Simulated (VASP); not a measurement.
# BN (a cell with a defect) in VASP: notebook

BN (a cell with a defect) is run at these levels: PBE, r2SCAN; tasks: single point.

All numbers are computed with VASP 6.6.1; they aren't measurements. Logs are shortened: lines on timing, memory, paths and dates and some standing lists are left out, and cuts for length are marked.

### Step 1. The cell of the first run

The cell holds a defect, 126 atoms: a = 9.953 Å, b = 9.953 Å, c = 12.991 Å, α = 90.00°, β = 90.00°, γ = 120.00°.

### Step 2. Single point, PBE, collinear spin

Contents of INCAR:

```
PREC = Accurate ; ENCUT = 520
EDIFF = 1E-7 ; ISMEAR = 0
SIGMA = 0.01 ; LREAL = Auto
LASPH = True ; NELM = 150
ALGO = Normal ; ISIF = 2
LWAVE = False ; LCHARG = True
ISPIN = 2 ; MAGMOM = 0 0 0 0 0 0.08 0 0 0 0.01 0 0 0 0 0 0 0 0.01 0 0 0 0.08 0 0 0 0 0 0 0 0 0 0 0 0 0 0 0 0 0 0 0.01 0 0 0 0 0 0 0 0.01 0 0 0 0 0 0 0 0 0 0 0 0 0 0 0.03 0.01 0.01 0.01 0.02 0.01 0.01 0.01 0.02 0.01 0.01 0.01 0.02 0 0.01 0 0.03 0.01 0.01 0.01 0.01 0 0.01 0.36 0.01 0.01 0.01 0.03 0 0 0 0.01 0 0.01 0.01 0.02 0.01 0.01 0.01 0.37 0.01 0.01 0.01 0.02 0.01 0.01 0.01 0.01 0 0 0 0.02 0.01 0.01 0.01 0.02 0 0 0 0.04 0.01 0.01 0.02
LORBIT = 11 ; NUPDOWN = 3.0
GGA = PE ; LELF = True
LVHAR = True ; NELECT = 503.0
NBANDS = 325 ; LUSENCCL = False
```

Contents of KPOINTS:

```
Automatic mesh
0
Gamma
  1 1 1
  0.25 0.25 0.25
```

Contents of POSCAR:

```
BN
1.0
    9.9533750500     -0.0000000029      0.0000000000
   -4.9766875225      8.6198756414      0.0000000000
    0.0000000000      0.0000000000     12.9909657500
B N
63 63
Direct
    0.0816519258      0.1682099045      0.1262747246
    0.1719366253      0.0786748489      0.3748501076
    0.0780979473      0.1673901507      0.6238395279
    0.1657797347      0.0807710364      0.8750862453
    0.0818701179      0.4184661425      0.1257796893
    0.1687057187      0.3270238458      0.3748721660
[... 118 lines left out ...]
    0.8324891994      0.9140535143      0.8749391460
    0.9114695160      0.8341178061      0.6240471275
```

Potentials or basis: VASP PAW PBE potentials, release 64 (B, N).

Launch:

```bash
$ cat potpaw_PBE.64/B/POTCAR potpaw_PBE.64/N/POTCAR > POTCAR
$ mpirun -np 1 vasp_std > vasp.out
```

OUTCAR:

```text
PREC = Accurate
   ENCUT = 520
   EDIFF = 1E-7
   ISMEAR = 0
   LREAL = Auto
   LASPH = True
   NELM = 150
   ISIF = 2
   ISPIN = 2
   LORBIT = 11
   NUPDOWN = 3.0
   GGA = PE
   NELECT = 503.0

 ion  position               nearest neighbor table
   1  0.082  0.168  0.126- 112 1.44  65 1.44  69 1.44
   2  0.172  0.079  0.375-  76 1.42  80 1.43  64 1.44
   3  0.078  0.167  0.624- 114 1.44  67 1.44  71 1.44
   4  0.166  0.081  0.875-  66 1.44  78 1.44  82 1.44
   5  0.082  0.418  0.126-  73 1.43 116 1.44  69 1.44
   6  0.169  0.327  0.375-  64 1.39  68 1.40
   7  0.078  0.418  0.624-  75 1.43  71 1.44 118 1.44
   8  0.166  0.331  0.875-  70 1.44  85 1.44  66 1.44
   9  0.082  0.668  0.125-  73 1.44  77 1.44 120 1.44
  10  0.182  0.586  0.375-  87 1.40  68 1.45  72 1.46
  11  0.078  0.667  0.625-  75 1.44  79 1.44 122 1.44
  12  0.166  0.581  0.875-  74 1.44  89 1.44  70 1.44
  13  0.082  0.918  0.125-  77 1.43 124 1.44  65 1.44
  14  0.175  0.832  0.375-  72 1.43  91 1.44  76 1.44
  15  0.078  0.917  0.625-  79 1.43 126 1.44  67 1.44
  16  0.166  0.831  0.875-  78 1.44  93 1.44  74 1.44
  17  0.332  0.168  0.127-  81 1.44  84 1.44  65 1.44
  18  0.425  0.083  0.375-  91 1.43  95 1.43  80 1.46
  19  0.328  0.167  0.623-  83 1.44  67 1.44  86 1.44
  20  0.416  0.081  0.875-  82 1.44  93 1.44  97 1.44
  21  0.332  0.419  0.128-  88 1.43  84 1.44  69 1.44
  22  0.423  0.327  0.375-  80 1.39  99 1.40
  23  0.328  0.418  0.622-  90 1.43  86 1.44  71 1.44
  24  0.416  0.331  0.875-  85 1.44 101 1.44  82 1.44
  25  0.332  0.668  0.127-  88 1.43  92 1.44  73 1.44
  26  0.328  0.668  0.623-  90 1.44  94 1.44  75 1.44
  27  0.416  0.581  0.875-  89 1.44  85 1.44 105 1.44
  28  0.332  0.918  0.125-  92 1.43  77 1.44  81 1.44
[... 57 lines left out ...]
  86  0.412  0.334  0.621-  19 1.44  23 1.44  38 1.44
  87  0.345  0.671  0.375-  10 1.40  29 1.40
  88  0.415  0.585  0.126-  21 1.43  40 1.43  25 1.43
  89  0.333  0.664  0.875-  27 1.44  12 1.44  31 1.44
  90  0.411  0.584  0.623-  23 1.43  26 1.44  42 1.44
  91  0.342  0.917  0.375-  18 1.43  14 1.44  29 1.46
  92  0.415  0.835  0.126-  28 1.43  44 1.44  25 1.44
  93  0.332  0.914  0.875-  31 1.44  20 1.44  16 1.44
  94  0.412  0.834  0.624-  30 1.43  46 1.44  26 1.44
  95  0.591  0.170  0.375-  37 1.43  18 1.43  33 1.44
  96  0.665  0.085  0.125-  32 1.43  48 1.44  44 1.44
  97  0.582  0.164  0.875-  35 1.44  20 1.44  39 1.44
  98  0.662  0.084  0.625-  34 1.43  50 1.44  46 1.44
  99  0.585  0.418  0.375-  22 1.40  41 1.45  37 1.48
 100  0.665  0.335  0.126-  36 1.44  32 1.44  52 1.44
 101  0.582  0.414  0.875-  39 1.44  24 1.44  43 1.44
 102  0.662  0.334  0.624-  38 1.44  34 1.44  54 1.44
 103  0.591  0.671  0.374-  45 1.40  41 1.40
 104  0.665  0.585  0.127-  36 1.43  56 1.44  40 1.44
 105  0.582  0.664  0.875-  43 1.44  27 1.44  47 1.44
 106  0.662  0.584  0.622-  38 1.43  58 1.44  42 1.44
 107  0.594  0.922  0.375-  33 1.42  45 1.43  29 1.44
 108  0.665  0.835  0.126-  60 1.44  44 1.44  40 1.44
 109  0.582  0.914  0.875-  47 1.44  31 1.44  35 1.44
[... 15 lines left out ...]
 125  0.832  0.914  0.875-  63 1.44  47 1.44  51 1.44
 126  0.911  0.834  0.624-  62 1.44  15 1.44  58 1.44

  LATTYP: Found a hexagonal cell.
 ALAT       =     9.9533750500
 C/A-ratio  =     1.3051819795

  Lattice vectors:

 A1 = (   9.9533750500,  -0.0000000029,   0.0000000000)
 A2 = (  -4.9766875225,   8.6198756414,   0.0000000000)
 A3 = (   0.0000000000,   0.0000000000,  12.9909657500)

Analysis of symmetry for initial positions (statically):
=====================================================================
 Subroutine PRICEL returns:
 Original cell was already a primitive cell.

 Routine SETGRP: Setting up the symmetry group for a
 hexagonal supercell.

 Subroutine GETGRP returns: Found  1 space group operations
 (whereof  1 operations were pure point group operations)
 out of a pool of 24 trial point group operations.

The static configuration has the point symmetry C_1 .

Analysis of symmetry for dynamics (positions and initial velocities):
[... 50 lines left out ...]
  ---------------------------------------------------
  free energy    TOTEN  =     -1099.81127132 eV

  energy without entropy =    -1099.80881337  energy(sigma->0) =    -1099.81004235

 E-fermi :   2.5256     XC(G=0): -10.1685

 val. band max:        2.6751187215   @ k =  -0.2500   0.5000   0.2500
 cond. band min:       2.5262547752   @ k =   0.2500   0.5000   0.2500
 fundamental gap:     -0.1488639464
 Fermi energy:         2.7527051912

 spin component 1

 k-point     1 :       0.2500    0.2500    0.2500
  band No.  band energies     occupation
      1     -15.5345      1.00000
      2     -15.2411      1.00000
      3     -15.1678      1.00000
      4     -15.0863      1.00000
      5     -14.9476      1.00000
      6     -14.9210      1.00000
[... 1585 lines left out ...]
    262       7.2847      0.00000
    263       7.3376      0.00000
 Fermi energy:         2.5256450440

 spin component 2

 k-point     1 :       0.2500    0.2500    0.2500
  band No.  band energies     occupation
      1     -15.4821      1.00000
      2     -15.1941      1.00000
      3     -15.1551      1.00000
      4     -15.0722      1.00000
      5     -14.9256      1.00000
      6     -14.8884      1.00000
[... 1585 lines left out ...]
    262       7.3420      0.00000
    263       7.3877      0.00000
 [bands above 263 left out]

------------------------ aborting loop because EDIFF is reached ----------------------------------------

  FORCE on cell =-STRESS in cart. coord.  units (eV):
  Direction    XX          YY          ZZ          XY          YZ          ZX
  --------------------------------------------------------------------------------------
  -------------------------------------------------------------------------------------
  Total       56.9051250     72.7588346     14.9711092     -0.8786841      0.0127524     -0.0210229
  in kB       81.7992190    104.5883978     21.5204701     -1.2630790      0.0183311     -0.0302197
  external PRESSURE =      69.3026956 kB  Pullay stress =       0.0000000 kB

 VOLUME and BASIS-vectors are now :
 -----------------------------------------------------------------------------
  energy-cutoff  :      520.00
  volume of cell :     1114.58
      direct lattice vectors                 reciprocal lattice vectors
     9.953375050 -0.000000003  0.000000000     0.100468434  0.058005477 -0.000000000
    -4.976687522  8.619875641  0.000000000     0.000000000  0.116010954 -0.000000000
     0.000000000  0.000000000 12.990965750    -0.000000000 -0.000000000  0.076976571

 POSITION                                       TOTAL-FORCE (eV/Angst)
 -----------------------------------------------------------------------------------
     -0.02442      1.44995      1.64043        -0.019821      0.028880      0.001482
      1.31981      0.67817      4.86966         0.003541     -0.004903      0.006835
     -0.05571      1.44288      8.10428        -0.028297      0.040526     -0.000951
      1.24810      0.69624     11.36822         0.026080     -0.012351     -0.001783
     -1.26769      3.60713      1.63400        -0.021557      0.013590      0.001411
      0.05170      2.81890      4.86995        -0.012561     -0.038236      0.002733
[... 118 lines left out ...]
      3.73712      7.87903     11.36630        -0.022219      0.019540      0.001517
      4.92105      7.18999      8.10697         0.041260      0.003939      0.002748
 -----------------------------------------------------------------------------------
    total drift:                                0.028565     -0.017579     -0.001089

  FREE ENERGIE OF THE ION-ELECTRON SYSTEM (eV)
  ---------------------------------------------------
  free  energy   TOTEN  =     -1099.8112713246 eV

  energy  without entropy=    -1099.8088133681  energy(sigma->0) =    -1099.81004235

 total charge

# of ion       s       p       d       tot
------------------------------------------
    1        0.754   1.450   0.000   2.204
    2        0.760   1.459   0.000   2.219
    3        0.754   1.450   0.000   2.204
    4        0.754   1.449   0.000   2.203
    5        0.754   1.450   0.000   2.203
    6        0.745   1.251   0.000   1.997
[... 118 lines left out ...]
  125        1.230   2.809   0.000   4.039
  126        1.230   2.807   0.000   4.037
--------------------------------------------------
tot        124.959 267.197   0.000 392.156

 magnetization (x)

# of ion       s       p       d       tot
------------------------------------------
    1       -0.000  -0.001   0.000  -0.001
    2        0.005   0.003   0.000   0.007
    3       -0.000  -0.001   0.000  -0.001
    4       -0.000  -0.001   0.000  -0.001
    5       -0.000  -0.001   0.000  -0.001
    6        0.033   0.147   0.000   0.179
[... 118 lines left out ...]
  125        0.000   0.009   0.000   0.009
  126        0.000   0.012   0.000   0.013
--------------------------------------------------
tot          0.196   1.853   0.000   2.049
```

Run time: 14 min. Hardware: 1 × NVIDIA H100 80GB with 1 thread of AMD EPYC 7R13 (Zen 3), shared host; peak memory 3.8 GiB.

Results:

| Quantity | Value |
| --- | --- |
| Free energy | -1099.8113 eV |
| Largest force | 0.103 eV/Å |
| Net moment | 3.00 μB per cell |
| Site moments | B -0.00, +0.01, +0.18 (each value once); N +0.03, +0.01, +0.02, +0.46, +0.04, +0.47, +0.00, +0.05 (each value once) μB |
| Valence electrons inside the program's atomic spheres | B 2.20, 2.22, 2.00, 2.18, 2.19, 1.99, 2.21, 2.15 (each value once); N 4.04, 4.02, 3.84, 4.03, 4.01, 4.06 (each value once) |

Forces in eV/Å, atoms in the order of the input:
```
B   -0.020  0.029  0.001
B    0.004 -0.005  0.007
B   -0.028  0.041 -0.001
B    0.026 -0.012 -0.002
B   -0.022  0.014  0.001
B   -0.013 -0.038  0.003
B   -0.021  0.019 -0.002
B    0.019 -0.011 -0.005
B   -0.031 -0.026  0.004
B   -0.099 -0.002 -0.003
B   -0.029 -0.019 -0.002
B    0.029 -0.009 -0.004
B   -0.068  0.005  0.001
B   -0.025 -0.009  0.001
B   -0.064 -0.020 -0.002
B    0.012 -0.021 -0.005
B   -0.004  0.008  0.003
B    0.020  0.019  0.003
B   -0.004  0.023 -0.001
B    0.021  0.009 -0.002
B   -0.026  0.022  0.000
B    0.058 -0.023  0.007
B   -0.027  0.036  0.002
B    0.030 -0.024 -0.003
B   -0.007 -0.019 -0.002
B   -0.008 -0.054  0.002
B    0.007  0.003 -0.004
B   -0.020  0.055  0.001
B    0.030  0.058  0.003
B   -0.037  0.045 -0.001
B    0.032 -0.035 -0.001
B   -0.033  0.015  0.002
B    0.003 -0.020  0.003
B   -0.029  0.011  0.000
B    0.011 -0.014 -0.002
B   -0.019  0.021  0.002
B    0.014  0.023  0.004
B   -0.030  0.030  0.000
B    0.022 -0.016 -0.001
B   -0.004  0.030  0.003
B    0.051 -0.029  0.001
B   -0.019 -0.011 -0.003
B    0.018 -0.015 -0.003
B    0.017  0.016  0.005
B    0.009  0.047  0.001
B    0.014  0.025 -0.006
B    0.030 -0.006  0.000
B   -0.046  0.029  0.002
B    0.007 -0.008  0.011
B   -0.046  0.029 -0.003
B    0.025 -0.036 -0.002
B   -0.029  0.014  0.006
B   -0.021  0.001  0.005
B   -0.030  0.017 -0.001
B    0.014  0.001 -0.003
B   -0.026  0.030  0.003
B    0.000  0.011  0.002
B   -0.032  0.023 -0.004
B    0.033 -0.025 -0.003
B   -0.020 -0.033  0.001
B   -0.006 -0.013  0.004
B   -0.013 -0.035 -0.003
B    0.008  0.004 -0.003
N    0.001  0.039 -0.009
N    0.033 -0.018  0.001
N   -0.023  0.017  0.001
N    0.038 -0.016 -0.005
N    0.041  0.026 -0.004
N    0.018 -0.020  0.002
N   -0.025  0.015  0.003
N    0.024 -0.031 -0.001
N    0.010 -0.043 -0.002
N    0.022 -0.009  0.008
N   -0.026  0.019  0.002
N    0.032 -0.003 -0.002
N    0.026  0.007 -0.005
N    0.039 -0.014  0.004
N   -0.021  0.017  0.003
N    0.043 -0.009 -0.001
N   -0.024  0.069 -0.003
N    0.021 -0.030  0.000
N   -0.026  0.015  0.000
N    0.033 -0.027 -0.002
N    0.018 -0.016 -0.001
N   -0.024  0.013  0.003
N    0.024 -0.029 -0.004
N    0.103 -0.008  0.001
N    0.005 -0.020  0.001
N   -0.024  0.020  0.008
N    0.020 -0.013  0.010
N    0.001  0.011 -0.002
N    0.021 -0.016  0.005
N   -0.026  0.015  0.002
N    0.024 -0.001 -0.012
N   -0.033  0.000 -0.002
N    0.028 -0.017 -0.004
N   -0.024  0.014  0.002
N    0.030 -0.020  0.001
N   -0.033 -0.008 -0.006
N    0.039 -0.022 -0.004
N   -0.023  0.016  0.002
N    0.042 -0.022  0.000
N   -0.093 -0.037  0.008
N    0.018 -0.022 -0.010
N   -0.026  0.016  0.007
N    0.025 -0.020  0.013
N   -0.064  0.001 -0.002
N    0.018 -0.009 -0.004
N   -0.026  0.018  0.000
N    0.023  0.008 -0.008
N   -0.014  0.029 -0.005
N    0.038 -0.008  0.000
N   -0.021  0.016  0.002
N    0.036 -0.010 -0.001
N   -0.010  0.011 -0.004
N    0.035 -0.027  0.000
N   -0.023  0.018  0.001
N    0.041 -0.031 -0.002
N   -0.035 -0.035 -0.003
N    0.035 -0.009 -0.004
N   -0.026  0.015  0.003
N    0.037 -0.010  0.006
N   -0.039 -0.005 -0.005
N    0.037 -0.005 -0.001
N   -0.022  0.020  0.002
N    0.041  0.004  0.003
```

Caveat: the k points lie up to 0.36 Å⁻¹ apart; the cell carries a net charge on a neutralising background, which shifts energy and pressure; the cell is charged against a uniform background, so pressure and absolute levels hang on convention; the moment is held away from its start; the total moment is fixed, so each spin has its own Fermi level and the state may be an excited one.

### Step 3. Single point, r2SCAN, collinear spin

Contents of POSCAR:

```
BN
1.0
    9.9533750459      0.0000000000      0.0000000000
   -4.9766875230      8.6198756432      0.0000000000
    0.0000000000      0.0000000000     12.9909657524
B N
63 63
Direct
    0.0841779463      0.1668956716      0.1257801112
    0.1627125926      0.0746378207      0.3746098002
    0.0840797352      0.1670126126      0.6234510623
    0.1670499500      0.0835362850      0.8746963683
    0.0843262942      0.4169493941      0.1267109316
    0.1878113081      0.3294584462      0.3745264348
[... 118 lines left out ...]
    0.8337474034      0.9168261775      0.8746284999
    0.9173101213      0.8336055230      0.6235630520
```

Contents of INCAR.step1:

```
PREC = Accurate
ENCUT = 520
ISMEAR = -1
SIGMA = 0.01
LREAL = Auto
LASPH = T
NELM = 150
ISPIN = 2
MAGMOM = 0 0 0 0 0 0 0 0 0 0 0 0 0 0 0 0 0 0 0 0 0 0 0 0 0 0 0 0 0 0 0 0 0 0 0 0 0 0 0 0 0 0 0 0 0 0 0 0 0 0 0 0 0 0 0 0 0 0 0 0 0 0 0 0 0 0 0 0 0 0 0 0.02 0 0 0 0 0 0 0 0 0 0 0 0 0 0 0.29 0 0 0 0.02 0 0 0 0 0 0 0 0 0 0 0 0.29 0 0 0 0.01 0 0 0 0 0 0 0 0 0 0 0 0.02 0 0 0 0.02 0 0 0
NUPDOWN = 1.0
NELECT = 505.0
NBANDS = 325
GGA = PE
ALGO = Normal
EDIFF = 1E-4
LWAVE = T
LCHARG = F
LUSENCCL = F
```

Contents of INCAR.step2:

```
PREC = Accurate
ENCUT = 520
EDIFF = 1E-6
ISMEAR = -1
SIGMA = 0.01
LREAL = Auto
LASPH = T
NELM = 150
ALGO = Normal
ISIF = 2
LWAVE = F
LCHARG = F
ISPIN = 2
MAGMOM = 0 0 0 0 0 0 0 0 0 0 0 0 0 0 0 0 0 0 0 0 0 0 0 0 0 0 0 0 0 0 0 0 0 0 0 0 0 0 0 0 0 0 0 0 0 0 0 0 0 0 0 0 0 0 0 0 0 0 0 0 0 0 0 0 0 0 0 0 0 0 0 0.02 0 0 0 0 0 0 0 0 0 0 0 0 0 0 0.29 0 0 0 0.02 0 0 0 0 0 0 0 0 0 0 0 0.29 0 0 0 0.01 0 0 0 0 0 0 0 0 0 0 0 0.02 0 0 0 0.02 0 0 0
LORBIT = 11
NUPDOWN = 1.0
METAGGA = R2SCAN
LMIXTAU = T
NELECT = 505.0
NBANDS = 325
ISTART = 1
LUSENCCL = F
```

KPOINTS is that of step 2.

Potentials or basis: VASP PAW PBE potentials, release 64 (B, N).

Launch:

```bash
$ cat potpaw_PBE.64/B/POTCAR potpaw_PBE.64/N/POTCAR > POTCAR
$ cp INCAR.step1 INCAR
$ mpirun -np 1 vasp_std > vasp.out
$ cp INCAR.step2 INCAR
$ mpirun -np 1 vasp_std > vasp.out
```

It took 26 min on 1 × NVIDIA H100 80GB with 1 thread of AMD EPYC 7R13 (Zen 3), shared host; peak memory 4 GiB.

It converged, with:

```yaml
Free_energy: -1202.9397 eV
Largest_force: 0.165 eV/Å
Net_moment: 1.00 μB per cell
Site_moments: B -0.00, +0.00, +0.01, -0.01 (each value once); N +0.00, -0.00, +0.02, +0.36, +0.37, +0.01 (each value once) μB
Valence_electrons_inside_the_program's_atomic_spheres: B 2.18, 2.22, 1.88, 2.15, 2.17, 2.21, 2.07 (each value once); N 4.08, 3.98, 4.04, 3.91, 4.09, 4.07, 4.02 (each value once)
```

Forces in eV/Å, atoms in the order of the input:
```
B   -0.025  0.017 -0.003
B    0.023 -0.022  0.000
B   -0.025  0.017  0.001
B    0.023 -0.014 -0.003
B   -0.020  0.023 -0.003
B   -0.097 -0.044  0.007
B   -0.019  0.024 -0.001
B    0.025 -0.012 -0.003
B   -0.017  0.010 -0.003
B    0.057 -0.025  0.002
B   -0.015  0.010  0.001
B    0.026 -0.012  0.000
B   -0.022  0.010  0.000
B    0.005 -0.008  0.000
B   -0.023  0.011  0.001
B    0.024 -0.015 -0.001
B   -0.018  0.018 -0.002
B    0.008 -0.024  0.003
B   -0.018  0.019  0.004
B    0.022 -0.016 -0.001
B   -0.022  0.038 -0.018
B    0.120 -0.059 -0.006
B   -0.022  0.040  0.017
B    0.021 -0.012 -0.001
B   -0.009  0.010 -0.006
B   -0.009  0.011  0.001
B    0.022 -0.012  0.001
B   -0.016  0.005 -0.001
B    0.074 -0.047  0.000
B   -0.014  0.006  0.000
B    0.024 -0.016  0.000
B   -0.022  0.014  0.001
B   -0.009 -0.027  0.001
B   -0.021  0.015  0.001
B    0.022 -0.017 -0.001
B   -0.025  0.022  0.000
B    0.015 -0.041  0.001
B   -0.024  0.023  0.003
B    0.022 -0.013 -0.001
B   -0.035  0.010 -0.007
B   -0.031 -0.026  0.000
B   -0.036  0.011  0.005
B    0.020 -0.012  0.001
B   -0.022  0.004  0.001
B   -0.055 -0.036  0.000
B   -0.022  0.004 -0.002
B    0.022 -0.016  0.001
B   -0.026  0.011 -0.001
B    0.000  0.007 -0.006
B   -0.025  0.013 -0.001
B    0.022 -0.015 -0.002
B   -0.023  0.019 -0.003
B    0.007 -0.055  0.001
B   -0.022  0.020  0.003
B    0.024 -0.014 -0.002
B   -0.029  0.009  0.000
B    0.010  0.020  0.000
B   -0.029  0.010  0.003
B    0.023 -0.013 -0.001
B   -0.033  0.007  0.000
B    0.006 -0.022  0.000
B   -0.031  0.008  0.002
B    0.021 -0.015 -0.001
N    0.039 -0.061  0.004
N    0.019 -0.014  0.006
N   -0.022  0.013  0.001
N    0.020 -0.015 -0.005
N   -0.071  0.097 -0.002
N    0.020 -0.025  0.002
N   -0.023  0.012  0.002
N    0.021 -0.024  0.000
N   -0.036 -0.005  0.001
N    0.014 -0.017 -0.001
N   -0.025  0.014  0.001
N    0.014 -0.018  0.000
N    0.021  0.028  0.001
N    0.021 -0.012  0.002
N   -0.022  0.015  0.000
N    0.022 -0.013 -0.001
N   -0.046 -0.030 -0.001
N    0.021 -0.009  0.003
N   -0.023  0.013  0.000
N    0.021 -0.011 -0.003
N    0.022 -0.022  0.001
N   -0.023  0.010  0.001
N    0.022 -0.024  0.001
N   -0.119  0.114  0.002
N    0.024 -0.022 -0.016
N   -0.024  0.013  0.001
N    0.022 -0.022  0.015
N   -0.008  0.029 -0.002
N    0.019 -0.005 -0.001
N   -0.024  0.016  0.000
N    0.018 -0.006  0.000
N    0.005  0.001 -0.002
N    0.027 -0.011  0.001
N   -0.023  0.015  0.000
N    0.029 -0.012 -0.001
N    0.043  0.070  0.001
N    0.021 -0.018  0.000
N   -0.022  0.012 -0.001
N    0.022 -0.019 -0.001
N    0.068  0.099  0.001
N    0.029 -0.015  0.000
N   -0.021  0.013  0.001
N    0.030 -0.015 -0.001
N   -0.039  0.009  0.000
N    0.027 -0.006 -0.002
N   -0.023  0.017  0.000
N    0.028 -0.006  0.001
N   -0.012  0.030  0.004
N    0.024 -0.012  0.002
N   -0.022  0.015  0.001
N    0.024 -0.012 -0.002
N   -0.017  0.047  0.000
N    0.020 -0.018  0.004
N   -0.023  0.013  0.000
N    0.022 -0.018 -0.004
N    0.026 -0.010 -0.002
N    0.020 -0.017 -0.001
N   -0.021  0.014  0.000
N    0.022 -0.017  0.001
N    0.019  0.006  0.002
N    0.026 -0.012  0.004
N   -0.021  0.016  0.000
N    0.027 -0.013 -0.004
```

Caveat: the k points lie up to 0.36 Å⁻¹ apart; the cell carries a net charge on a neutralising background, which shifts energy and pressure; the cell is charged against a uniform background, so pressure and absolute levels hang on convention; the PAW data sets were made with another functional, which shifts forces and pressure a little; the total moment is fixed, so each spin has its own Fermi level and the state may be an excited one.
